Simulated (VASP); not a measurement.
# C (Fd-3m) in VASP: further runs, part 2 of 2

VASP 6.6.1.

### Step 3. Single point, r2SCAN (5.81 Å³/atom)

This run uses another cell than the first one, of 5.81 Å³/atom.

The input, POSCAR:

```
C
1.0
    0.0000000000      1.7977680911      1.7977680911
    1.7977680911      0.0000000000      1.7977680911
    1.7977680911      1.7977680911      0.0000000000
C
2
Direct
    0.0000000000      0.0000000000      0.0000000000
    0.2500000000      0.2500000000      0.2500000000
```

The input, INCAR.step1:

```
PREC     = Accurate       # precision mode
ENCUT    = 660            # plane-wave cutoff, eV
ISMEAR   = 0              # smearing method
SIGMA    = 0.02           # smearing width, eV
LREAL    = F              # projectors in reciprocal space
LASPH    = T              # aspherical terms in the spheres
NELM     = 120            # most SCF steps
NBANDS   = 11             # bands
GGA      = PE             # functional
ALGO     = Normal         # electronic algorithm
EDIFF    = 1E-5           # SCF threshold, eV
LWAVE    = T              # write WAVECAR
LCHARG   = F              # write CHGCAR
GGA_COMPAT= F
```

The input, INCAR.step2:

```
PREC     = Accurate       # precision mode
ENCUT    = 660            # plane-wave cutoff, eV
EDIFF    = 1E-6           # SCF threshold, eV
ISMEAR   = 0              # smearing method
SIGMA    = 0.02           # smearing width, eV
LREAL    = F              # projectors in reciprocal space
LASPH    = T              # aspherical terms in the spheres
NELM     = 120            # most SCF steps
ALGO     = Normal         # electronic algorithm
ISIF     = 2              # what is computed and relaxed
LWAVE    = F              # write WAVECAR
LCHARG   = T              # write CHGCAR
METAGGA  = R2SCAN         # meta-GGA
LMIXTAU  = T            
LELF     = T              # ELF
LVHAR    = T            
NBANDS   = 11             # bands
ISTART   = 1            
GGA_COMPAT= F
```

The input, KPOINTS:

```
Automatic mesh
0
Gamma
  12 12 12
```

Potentials or basis: VASP PAW PBE potentials, release 64 (C).

The run is started by

```
$ cat potpaw_PBE.64/C/POTCAR > POTCAR
$ cp INCAR.step1 INCAR
$ mpirun -np 1 vasp_std > vasp.out
$ cp INCAR.step2 INCAR
$ mpirun -np 1 vasp_std > vasp.out
```

OUTCAR:

```text
PREC = Accurate
   ENCUT = 660
   EDIFF = 1E-6
   ISMEAR = 0
   LREAL = F
   LASPH = T
   NELM = 120
   ISIF = 2
   METAGGA = R2SCAN
   ISTART = 1

 ion  position               nearest neighbor table
   1  0.000  0.000  0.000-   2 1.56   2 1.56   2 1.56   2 1.56
   2  0.250  0.250  0.250-   1 1.56   1 1.56   1 1.56   1 1.56

  LATTYP: Found a face centered cubic cell.
 ALAT       =     3.5955361822

  Lattice vectors:

 A1 = (   0.0000000000,   1.7977680911,   1.7977680911)
 A2 = (   1.7977680911,   0.0000000000,   1.7977680911)
 A3 = (   1.7977680911,   1.7977680911,   0.0000000000)

Analysis of symmetry for initial positions (statically):
=====================================================================
 Subroutine PRICEL returns:
 Original cell was already a primitive cell.

 Routine SETGRP: Setting up the symmetry group for a
 face centered cubic supercell.

 Subroutine GETGRP returns: Found 48 space group operations
 (whereof 24 operations were pure point group operations)
 out of a pool of 48 trial point group operations.

The static configuration has the point symmetry T_d .
[... 175 lines left out ...]
      3       9.3626      2.00000
      4       9.3626      2.00000
      5      15.1316      0.00000
      6      15.1316      0.00000
      7      15.1316      0.00000
      8      22.6054      0.00000
      9      29.4304      0.00000
     10      36.4862      0.00000
     11      36.4862      0.00000
[... 309 lines left out ...]
 k-point    24 :      -0.4167    0.1667    0.0000
  band No.  band energies     occupation
      1      -6.7447      2.00000
      2      -3.5885      2.00000
      3       3.6504      2.00000
      4       5.6415      2.00000
      5      17.1529      0.00000
      6      19.9676      0.00000
      7      20.7601      0.00000
      8      25.4430      0.00000
      9      29.6301      0.00000
     10      34.3552      0.00000
     11      34.8786      0.00000

 [... further k-points ...]

------------------------ aborting loop because EDIFF is reached ----------------------------------------

  FORCE on cell =-STRESS in cart. coord.  units (eV):
  Direction    XX          YY          ZZ          XY          YZ          ZX
  --------------------------------------------------------------------------------------
  -------------------------------------------------------------------------------------
  Total       -0.9086195     -0.9086195     -0.9086195     -0.0000000     -0.0000000     -0.0000000
  in kB     -125.2742042   -125.2742042   -125.2742042     -0.0000000     -0.0000000     -0.0000000
  external PRESSURE =    -125.2742042 kB  Pullay stress =       0.0000000 kB

 VOLUME and BASIS-vectors are now :
 -----------------------------------------------------------------------------
  energy-cutoff  :      660.00
  volume of cell :       11.62
      direct lattice vectors                 reciprocal lattice vectors
     0.000000000  1.797768091  1.797768091    -0.278122636  0.278122636  0.278122636
     1.797768091  0.000000000  1.797768091     0.278122636 -0.278122636  0.278122636
     1.797768091  1.797768091  0.000000000     0.278122636  0.278122636 -0.278122636

 POSITION                                       TOTAL-FORCE (eV/Angst)
 -----------------------------------------------------------------------------------
      0.00000      0.00000      0.00000         0.000000      0.000000      0.000000
      0.89888      0.89888      0.89888        -0.000000     -0.000000     -0.000000
 -----------------------------------------------------------------------------------
    total drift:                               -0.000000      0.000000      0.000000

  FREE ENERGIE OF THE ION-ELECTRON SYSTEM (eV)
  ---------------------------------------------------
  free  energy   TOTEN  =       -19.6572498288 eV

  energy  without entropy=      -19.6572498288  energy(sigma->0) =      -19.65724983
```

OUTCAR.step1:

```text
PREC = Accurate
   ENCUT = 660
   ISMEAR = 0
   LREAL = F
   LASPH = T
[... 559 lines left out ...]
 -----------------------------------------------------------------------------------
      0.00000      0.00000      0.00000         0.000000      0.000000      0.000000
      0.89888      0.89888      0.89888        -0.000000     -0.000000     -0.000000
 -----------------------------------------------------------------------------------
    total drift:                               -0.000000      0.000000      0.000000

  FREE ENERGIE OF THE ION-ELECTRON SYSTEM (eV)
  ---------------------------------------------------
  free  energy   TOTEN  =       -18.1889931989 eV

  energy  without entropy=      -18.1889931989  energy(sigma->0) =      -18.18899320
```

OSZICAR.step1:

```text
N       E                     dE             d eps       ncg     rms          rms(c)
DAV:   1     0.257404324973E+01    0.25740E+01   -0.55975E+03  1611   0.874E+02
DAV:   2    -0.183169656689E+02   -0.20891E+02   -0.20160E+02  2101   0.134E+02
DAV:   3    -0.187792820152E+02   -0.46232E+00   -0.46004E+00  1845   0.151E+01
DAV:   4    -0.187803099142E+02   -0.10279E-02   -0.10279E-02  1710   0.813E-01
DAV:   5    -0.187803111443E+02   -0.12301E-05   -0.12301E-05  1841   0.289E-02    0.535E+00
DAV:   6    -0.183366705676E+02    0.44364E+00   -0.23104E-01  1638   0.337E+00    0.319E+00
DAV:   7    -0.181871858962E+02    0.14948E+00   -0.28584E-01  1683   0.380E+00    0.711E-01
DAV:   8    -0.181889305633E+02   -0.17447E-02   -0.83068E-03  1659   0.680E-01    0.427E-02
DAV:   9    -0.181889722362E+02   -0.41673E-04   -0.61386E-05  1873   0.633E-02    0.237E-02
DAV:  10    -0.181889931618E+02   -0.20926E-04   -0.15992E-05  1680   0.349E-02    0.512E-03
DAV:  11    -0.181889931989E+02   -0.37106E-07   -0.24841E-07   828   0.458E-03
   1 F= -.18188993E+02 E0= -.18188993E+02  d E =-.413785E-18
```

Wall time 47 s (1 thread of Intel Xeon 8481C, shared host); peak memory 0.14 GiB.

Results:

```yaml
Free_energy: -19.6572 eV
Pressure: -12.5 GPa
Band_gap_on_the_k_mesh: 4.29 eV (least direct gap 5.77 eV)
```

Caveat: the cell stands under tension; the PAW data sets were made with another functional, which shifts forces and pressure a little. r2SCAN opens gaps a little over a GGA but as a rule still falls short of measured ones.

### Step 4. Single point, r2SCAN (5.47 Å³/atom)

This run uses another cell than the first one, of 5.47 Å³/atom.

The input, POSCAR:

```
C
1.0
    0.0000000000      1.7621593191      1.7621593191
    1.7621593191      0.0000000000      1.7621593191
    1.7621593191      1.7621593191      0.0000000000
C
2
Direct
    0.0000000000      0.0000000000      0.0000000000
    0.2500000000      0.2500000000      0.2500000000
```

The input, INCAR.step1:

```
PREC = Accurate
ENCUT = 660
ISMEAR = 0
SIGMA = 0.02
LREAL = F
LASPH = T
NELM = 120
NBANDS = 11
GGA = PE
ALGO = Normal
EDIFF = 1E-5
LWAVE = T
LCHARG = F
GGA_COMPAT = F
```

The input, INCAR.step2:

```
PREC = Accurate
ENCUT = 660
EDIFF = 1E-6
ISMEAR = 0
SIGMA = 0.02
LREAL = F
LASPH = T
NELM = 120
ALGO = Normal
ISIF = 2
LWAVE = F
LCHARG = F
METAGGA = R2SCAN
LMIXTAU = T
NBANDS = 11
ISTART = 1
GGA_COMPAT = F
```

KPOINTS is that of step 3.

Potentials or basis: VASP PAW PBE potentials, release 64 (C).

The run is started by

```
$ cat potpaw_PBE.64/C/POTCAR > POTCAR
$ cp INCAR.step1 INCAR
$ mpirun -np 1 vasp_std > vasp.out
$ cp INCAR.step2 INCAR
$ mpirun -np 1 vasp_std > vasp.out
```

OUTCAR:

```text
PREC = Accurate
   ENCUT = 660
   EDIFF = 1E-6
   ISMEAR = 0
   LREAL = F
   LASPH = T
   NELM = 120
   ISIF = 2
   METAGGA = R2SCAN
   ISTART = 1

 ion  position               nearest neighbor table
   1  0.000  0.000  0.000-   2 1.53   2 1.53   2 1.53   2 1.53
   2  0.250  0.250  0.250-   1 1.53   1 1.53   1 1.53   1 1.53

  LATTYP: Found a face centered cubic cell.
 ALAT       =     3.5243186382

  Lattice vectors:

[... 522 lines left out ...]
     11      36.9605      0.00000

 [... further k-points ...]

------------------------ aborting loop because EDIFF is reached ----------------------------------------

  FORCE on cell =-STRESS in cart. coord.  units (eV):
  Direction    XX          YY          ZZ          XY          YZ          ZX
  --------------------------------------------------------------------------------------
  -------------------------------------------------------------------------------------
  Total        1.0048122      1.0048122      1.0048122     -0.0000000     -0.0000000      0.0000000
  in kB      147.1058617    147.1058617    147.1058617     -0.0000000     -0.0000000      0.0000000
  external PRESSURE =     147.1058617 kB  Pullay stress =       0.0000000 kB

 VOLUME and BASIS-vectors are now :
 -----------------------------------------------------------------------------
  energy-cutoff  :      660.00
  volume of cell :       10.94
      direct lattice vectors                 reciprocal lattice vectors
     0.000000000  1.762159319  1.762159319    -0.283742789  0.283742789  0.283742789
     1.762159319  0.000000000  1.762159319     0.283742789 -0.283742789  0.283742789
     1.762159319  1.762159319  0.000000000     0.283742789  0.283742789 -0.283742789

 POSITION                                       TOTAL-FORCE (eV/Angst)
 -----------------------------------------------------------------------------------
      0.00000      0.00000      0.00000         0.000000      0.000000      0.000000
      0.88108      0.88108      0.88108        -0.000000     -0.000000     -0.000000
 -----------------------------------------------------------------------------------
    total drift:                               -0.000000      0.000000      0.000000

  FREE ENERGIE OF THE ION-ELECTRON SYSTEM (eV)
  ---------------------------------------------------
  free  energy   TOTEN  =       -19.6522007893 eV

  energy  without entropy=      -19.6522007893  energy(sigma->0) =      -19.65220079
```

It took 31 s on 1 thread of Intel Xeon 8481C, shared host; peak memory 0.14 GiB.

Results:

- Free energy: -19.6522 eV
- Pressure: 14.7 GPa
- Band gap on the k mesh: 4.43 eV (least direct gap 5.94 eV)

Caveat: the cell stands under pressure; the PAW data sets were made with another functional, which shifts forces and pressure a little. r2SCAN opens gaps a little over a GGA but as a rule still falls short of measured ones.

### Step 5. Overview

| task | cell | gap on the mesh (eV) | pressure (GPa) |
| --- | --- | --- | --- |
| relaxation of cell and atoms | relaxed from a = 2.522 Å, angles 60.0°, 2 atoms | 4.36 | 0.0 |
| single point | a = 2.542 Å, angles 60.0°, 2 atoms | 4.29 | -12.5 |
| single point | a = 2.492 Å, angles 60.0°, 2 atoms | 4.43 | 14.7 |

Alike in all rows: level r2SCAN; potentials or basis VASP PAW PBE potentials, release 64 (C); no spin polarisation; k mesh 12 × 12 × 12; cutoff (eV) 660; smearing gaussian 0.02 eV.

Caveats: the PAW data sets were made with another functional, which shifts forces and pressure a little; the cell stands under tension (at least some runs); the cell stands under pressure (at least some runs).

Absolute energies hang on the potentials; compare differences alone.
